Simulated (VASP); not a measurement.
# Ga3As2P (P3m1) in VASP: notebook

The runs below take Ga3As2P through single point, with PBE.

Everything below comes from runs of VASP 6.6.1. Logs are shortened: lines on timing, memory, paths and dates and some standing lists are left out, and cuts for length are marked.

### Step 1. The cell of the first run

Symmetry: P3m1, No. 156, trigonal system. The conventional cell has a = 3.957 Å, b = 3.957 Å, c = 9.682 Å, α = 90.00°, β = 90.00°, γ = 120.00°. P (site symmetry 3m) has 4 Ga at 2.36 to 2.40 Å within 3.1 Å. Within 3.2 Å of As (site symmetry 3m) lie 4 Ga at 2.43 to 2.45 Å. As (site symmetry 3m) has 4 Ga at 2.43 to 2.45 Å within 3.2 Å. Within 3.2 Å of Ga (site symmetry 3m) lie 3 P at 2.40 Å and 1 As at 2.45 Å. Within 3.2 Å of Ga (site symmetry 3m) lie 4 As at 2.43 to 2.45 Å. Within 3.1 Å of Ga (site symmetry 3m) lie 1 P at 2.36 Å and 3 As at 2.43 Å.

### Step 2. Single point, PBE

Contents of INCAR:

```
PREC     = Accurate       # precision mode
ENCUT    = 500            # plane-wave cutoff, eV
EDIFF    = 1E-6           # SCF threshold, eV
ISMEAR   = 0              # smearing method
SIGMA    = 0.01           # smearing width, eV
LREAL    = F              # projectors in reciprocal space
LASPH    = T              # aspherical terms in the spheres
NELM     = 120            # most SCF steps
ALGO     = Normal         # electronic algorithm
ISIF     = 2              # what is computed and relaxed
LWAVE    = F              # write WAVECAR
LCHARG   = F              # write CHGCAR
GGA      = PE             # functional
NBANDS   = 36             # bands
GGA_COMPAT= F
```

Contents of KPOINTS:

```
Automatic mesh
0
Gamma
  6 6 2
```

Contents of POSCAR:

```
Ga3As2P
1.0
    3.9572755277      0.0000000000      0.0000000000
   -1.9786377639      3.4271011368      0.0000000000
    0.0000000000      0.0000000000      9.6817786341
P As Ga
1 2 3
Direct
    0.0000000000      0.0000000000      0.0001135364
    0.3333333333      0.6666666667      0.3303854677
    0.6666666667      0.3333333333      0.6694581247
    0.3333333333      0.6666666667      0.0770846615
    0.6666666667      0.3333333333      0.4167669734
    0.0000000000      0.0000000000      0.7561912363
```

Potentials or basis: VASP PAW PBE potentials, release 64 (P, As, Ga_d).

Command:

```sh
$ cat potpaw_PBE.64/P/POTCAR potpaw_PBE.64/As/POTCAR potpaw_PBE.64/Ga_d/POTCAR > POTCAR
$ mpirun -np 1 vasp_std > vasp.out
```

OUTCAR:

```text
PREC = Accurate
   ENCUT = 500
   EDIFF = 1E-6
   ISMEAR = 0
   LREAL = F
   LASPH = T
   NELM = 120
   ISIF = 2
   GGA = PE

 ion  position               nearest neighbor table
   1  0.000  0.000  0.000-   6 2.36   4 2.40   4 2.40   4 2.40
   2  0.333  0.667  0.330-   5 2.43   5 2.43   5 2.43   4 2.45
   3  0.667  0.333  0.669-   6 2.43   6 2.43   6 2.43   5 2.45
   4  0.333  0.667  0.077-   1 2.40   1 2.40   1 2.40   2 2.45
   5  0.667  0.333  0.417-   2 2.43   2 2.43   2 2.43   3 2.45
   6  0.000  0.000  0.756-   1 2.36   3 2.43   3 2.43   3 2.43

  LATTYP: Found a hexagonal cell.
 ALAT       =     3.9572755277
 C/A-ratio  =     2.4465768346

  Lattice vectors:

 A1 = (   3.9572755277,   0.0000000000,   0.0000000000)
 A2 = (  -1.9786377639,   3.4271011368,   0.0000000000)
 A3 = (   0.0000000000,   0.0000000000,   9.6817786341)

Analysis of symmetry for initial positions (statically):
=====================================================================
 Subroutine PRICEL returns:
 Original cell was already a primitive cell.

 Routine SETGRP: Setting up the symmetry group for a
 hexagonal supercell.

 Subroutine GETGRP returns: Found  6 space group operations
 (whereof  6 operations were pure point group operations)
 out of a pool of 24 trial point group operations.

The static configuration has the point symmetry C_3v.

Analysis of symmetry for dynamics (positions and initial velocities):
=====================================================================
 Subroutine PRICEL returns:
 Original cell was already a primitive cell.

 Routine SETGRP: Setting up the symmetry group for a
 hexagonal supercell.

 Subroutine GETGRP returns: Found  6 space group operations
 (whereof  6 operations were pure point group operations)
 out of a pool of 24 trial point group operations.

The dynamic configuration has the point symmetry C_3v.

 Subroutine INISYM returns: Found  6 space group operations
 (whereof  6 operations are pure point group operations),
 and found     1 'primitive' translations

----------------------------------------------------------------------------------------

                                     Primitive cell

  volume of cell :     131.3041

  direct lattice vectors                    reciprocal lattice vectors
     3.957275528  0.000000000  0.000000000     0.252699109  0.145895899  0.000000000
    -1.978637764  3.427101137  0.000000000     0.000000000  0.291791797  0.000000000
     0.000000000  0.000000000  9.681778634     0.000000000  0.000000000  0.103286807

  length of vectors
     3.957275528  3.957275528  9.681778634     0.291791797  0.291791797  0.103286807

  position of ions in fractional coordinates (direct lattice)
     0.000000000  0.000000000  0.000113536
     0.333333333  0.666666667  0.330385468
     0.666666667  0.333333333  0.669458125
     0.333333333  0.666666667  0.077084662
     0.666666667  0.333333333  0.416766973
     0.000000000  0.000000000  0.756191236

  ion indices of the primitive-cell ions
   primitive index   ion index
                 1           1
                 2           2
                 3           3
                 4           4
                 5           5
                 6           6

----------------------------------------------------------------------------------------

 KPOINTS: Automatic mesh

Automatic generation of k-mesh.
 Grid dimensions read from file:
 generate k-points for:    6    6    2

 Generating k-lattice:

  Cartesian coordinates                     Fractional coordinates (reciprocal lattice)
     0.042116518  0.024315983  0.000000000     0.166666667 -0.000000000  0.000000000
     0.000000000  0.048631966  0.000000000     0.000000000  0.166666667  0.000000000
     0.000000000  0.000000000  0.051643403     0.000000000  0.000000000  0.500000000

  Length of vectors
     0.048631966  0.048631966  0.051643403

  Shift w.r.t. Gamma in fractional coordinates (k-lattice)
     0.000000000  0.000000000  0.000000000

 Subroutine IBZKPT returns following result:
 ===========================================

 Found     14 irreducible k-points:

 Following reciprocal coordinates:
            Coordinates               Weight
  0.000000  0.000000  0.000000      1.000000
  0.166667  0.000000  0.000000      6.000000
  0.333333  0.000000  0.000000      6.000000
  0.500000 -0.000000  0.000000      3.000000
  0.166667  0.166667  0.000000      6.000000
  0.333333  0.166667  0.000000     12.000000
  0.333333  0.333333  0.000000      2.000000
  0.000000  0.000000  0.500000      1.000000
  0.166667  0.000000  0.500000      6.000000
  0.333333  0.000000  0.500000      6.000000
  0.500000 -0.000000  0.500000      3.000000
  0.166667  0.166667  0.500000      6.000000
  0.333333  0.166667  0.500000     12.000000
  0.333333  0.333333  0.500000      2.000000
   k-points           NKPTS =     14   k-points in BZ     NKDIM =     14   number of bands    NBANDS=     36
   number of dos      NEDOS =    301   number of ions     NIONS =      6
   total plane-waves  NPLWV =  64800
   dimension x,y,z NGX =    30 NGY =   30 NGZ =   72
   dimension x,y,z NGXF=    60 NGYF=   60 NGZF=  144
   ions per type =               1   2   3
   NGX,Y,Z   is equivalent  to a cutoff of  12.60, 12.60, 12.36 a.u.
   NGXF,Y,Z  is equivalent  to a cutoff of  25.21, 25.21, 24.73 a.u.
 SYSTEM =  unknown system
   PREC   = accura    normal or accurate (medium, high low for compatibility)
   ISTART =      0    job   : 0-new  1-cont  2-samecut
   ICHARG =      2    charge: 1-file 2-atom 10-const
   ISPIN  =      1    spin polarized calculation?
   LNONCOLLINEAR =      F non collinear calculations
   LSORBIT =      F    spin-orbit coupling
   LASPH  =      T    aspherical Exc in radial PAW
   ENCUT  =  500.0 eV  36.75 Ry    6.06 a.u.   7.22  7.22 17.65*2*pi/ulx,y,z
   NELM   =    120;   NELMIN=  2; NELMDL= -5     # of ELM steps
   EDIFF  = 0.1E-05   stopping-criterion for ELM
   LREAL  =      F    real-space projection
   EDIFFG = 0.1E-04   stopping-criterion for IOM
   NSW    =      0    number of steps for IOM
   IBRION =     -1    ionic relax: 0-MD 1-quasi-New 2-CG
   NFREE  =      0    steps in history (QN), initial steepest desc. (CG)
   ISIF   =      2    stress and relaxation
   ISYM   =      2    0-nonsym 1-usesym 2-fastsym
   POTIM  = 0.5000    time-step for ionic-motion
   TEBEG  =    0.0;   TEEND  =   0.0 temperature during run
   PSTRESS=    0.0 pullay stress
   NELECT =      54.0000    total number of electrons
   NUPDOWN=      -1.0000    fix difference up-down
   EMIN   =  10.00;   EMAX   =-10.00  energy-range for DOS
   EFERMI =   0.00;   METHOD = LEGACY
   ISMEAR =     0;   SIGMA  =   0.01  broadening in eV -4-tet -1-fermi 0-gaus
   EFERMI_NEDOS =   21; number of points for ismear=-14 and -15
   IALGO  =     38    algorithm
   IMIX   =      4    mixing-type and parameters
     AMIX     =   0.40;   BMIX     =  1.00
     AMIX_MAG =   1.60;   BMIX_MAG =  1.00
  volume/ion in A,a.u.               =      21.88       147.68
  Fermi-wavevector in a.u.,A,eV,Ry     =   1.217437  2.300623 20.165926  1.482154
  Thomas-Fermi vector in A             =   2.352758
   LORBIT       =      0    0 simple, 1 ext, 2 COOP (PROOUT), +10 PAW based schemes
   GGA     = PE    functional components
   LHFCALC =     F    Hartree Fock is set to
   AEXX    =    0.0000 exact exchange contribution
   IVDW    =     0    specifies the selected vdW correction
   LEPSILON=     F    determine dielectric tensor
   LRPA    =     F    only Hartree local field effects (RPA)
 non-spin polarized calculation
 Gauss-broadening in eV      SIGMA  =   0.01
  energy-cutoff  :      500.00
  volume of cell :      131.30
 maximum number of plane-waves:      3375
 NGX is ok and might be reduce to    30
   NGX = 15   NGY = 15   NGZ = 35

 number of electron      54.0000018 magnetization

 Free energy of the ion-electron system (eV)
  ---------------------------------------------------
  ext. energy  EPLUGINS =         0.00000000
  ---------------------------------------------------
  free energy    TOTEN  =       -25.54041347 eV

  energy without entropy =      -25.54041347  energy(sigma->0) =      -25.54041347

 E-fermi :   4.2371     XC(G=0):  -9.6478

 val. band max:        4.1920831712   @ k =   0.0000   0.0000   0.0000
 cond. band min:       5.0035043364   @ k =   0.0000   0.0000   0.0000
 fundamental gap:      0.8114211652
 Fermi energy:         4.2371011770

 k-point     1 :       0.0000    0.0000    0.0000
  band No.  band energies     occupation
      1     -10.7379      2.00000
      2     -10.6765      2.00000
      3     -10.6765      2.00000
      4     -10.6270      2.00000
      5     -10.6098      2.00000
      6     -10.6098      2.00000
[... 28 lines left out ...]
     35       8.7103      0.00000
     36       9.0336      0.00000

 k-point     2 :       0.1667    0.0000    0.0000
  band No.  band energies     occupation
      1     -10.7400      2.00000
      2     -10.6891      2.00000
      3     -10.6693      2.00000
      4     -10.6303      2.00000
      5     -10.6132      2.00000
      6     -10.6080      2.00000
[... 28 lines left out ...]
     35       9.1264      0.00000
     36       9.2940      0.00000

 k-point     3 :       0.3333    0.0000    0.0000
  band No.  band energies     occupation
      1     -10.7518      2.00000
      2     -10.7071      2.00000
      3     -10.6572      2.00000
      4     -10.6444      2.00000
      5     -10.6207      2.00000
      6     -10.6050      2.00000
[... 28 lines left out ...]
     35      10.0905      0.00000
     36      10.1832      0.00000

 k-point     4 :       0.5000   -0.0000    0.0000
  band No.  band energies     occupation
      1     -10.7604      2.00000
      2     -10.7144      2.00000
      3     -10.6545      2.00000
      4     -10.6527      2.00000
      5     -10.6261      2.00000
      6     -10.6086      2.00000
[... 28 lines left out ...]
     35      10.0460      0.00000
     36      11.1871      0.00000

 k-point     5 :       0.1667    0.1667    0.0000
  band No.  band energies     occupation
      1     -10.7457      2.00000
      2     -10.7042      2.00000
      3     -10.6610      2.00000
      4     -10.6381      2.00000
      5     -10.6171      2.00000
      6     -10.6068      2.00000
[... 265 lines left out ...]
 k-point    12 :       0.1667    0.1667    0.5000
  band No.  band energies     occupation
      1     -10.7456      2.00000
      2     -10.7040      2.00000
      3     -10.6609      2.00000
      4     -10.6389      2.00000
      5     -10.6176      2.00000
      6     -10.6083      2.00000
[... 28 lines left out ...]
     35       9.8798      0.00000
     36      10.2924      0.00000

 k-point    13 :       0.3333    0.1667    0.5000
  band No.  band energies     occupation
      1     -10.7536      2.00000
      2     -10.7160      2.00000
      3     -10.6568      2.00000
      4     -10.6510      2.00000
      5     -10.6210      2.00000
      6     -10.6078      2.00000
[... 28 lines left out ...]
     35       9.9962      0.00000
     36      10.4137      0.00000

 k-point    14 :       0.3333    0.3333    0.5000
  band No.  band energies     occupation
      1     -10.7513      2.00000
      2     -10.7206      2.00000
      3     -10.6585      2.00000
      4     -10.6511      2.00000
      5     -10.6138      2.00000
      6     -10.6085      2.00000
[... 28 lines left out ...]
     35      10.5710      0.00000
     36      10.6987      0.00000

------------------------ aborting loop because EDIFF is reached ----------------------------------------

  FORCE on cell =-STRESS in cart. coord.  units (eV):
  Direction    XX          YY          ZZ          XY          YZ          ZX
  --------------------------------------------------------------------------------------
  -------------------------------------------------------------------------------------
  Total        2.2945554      2.2945554      2.2634640     -0.0000000     -0.0000000      0.0000000
  in kB       27.9982425     27.9982425     27.6188648     -0.0000000     -0.0000000      0.0000000
  external PRESSURE =      27.8717833 kB  Pullay stress =       0.0000000 kB

 VOLUME and BASIS-vectors are now :
 -----------------------------------------------------------------------------
  energy-cutoff  :      500.00
  volume of cell :      131.30
      direct lattice vectors                 reciprocal lattice vectors
     3.957275528  0.000000000  0.000000000     0.252699109  0.145895899  0.000000000
    -1.978637764  3.427101137  0.000000000     0.000000000  0.291791797  0.000000000
     0.000000000  0.000000000  9.681778634     0.000000000  0.000000000  0.103286807

 POSITION                                       TOTAL-FORCE (eV/Angst)
 -----------------------------------------------------------------------------------
      0.00000      0.00000      0.00110         0.000000      0.000000      0.020346
     -0.00000      2.28473      3.19872        -0.000000      0.000000     -0.019850
      1.97864      1.14237      6.48155        -0.000000     -0.000000     -0.007385
     -0.00000      2.28473      0.74632        -0.000000      0.000000     -0.062597
      1.97864      1.14237      4.03505         0.000000     -0.000000      0.011098
      0.00000      0.00000      7.32128        -0.000000      0.000000      0.058389
 -----------------------------------------------------------------------------------
    total drift:                               -0.000000     -0.000000     -0.000634

  FREE ENERGIE OF THE ION-ELECTRON SYSTEM (eV)
  ---------------------------------------------------
  free  energy   TOTEN  =       -25.5404134736 eV

  energy  without entropy=      -25.5404134736  energy(sigma->0) =      -25.54041347
```

It took 79 s on 1 thread of Intel Xeon 8481C, shared host; peak memory 0.26 GiB.

What came out:

```yaml
Free_energy: -25.5404 eV
Pressure: 2.8 GPa
Largest_force: 0.063 eV/Å
Band_gap_on_the_k_mesh: 0.81 eV
```

Forces in eV/Å, atoms in the order of the input:
```
P    0.000  0.000  0.020
As   0.000  0.000 -0.020
As   0.000  0.000 -0.007
Ga   0.000  0.000 -0.063
Ga   0.000  0.000  0.011
Ga   0.000  0.000  0.058
```

(Part 1 of 2 ends here.)
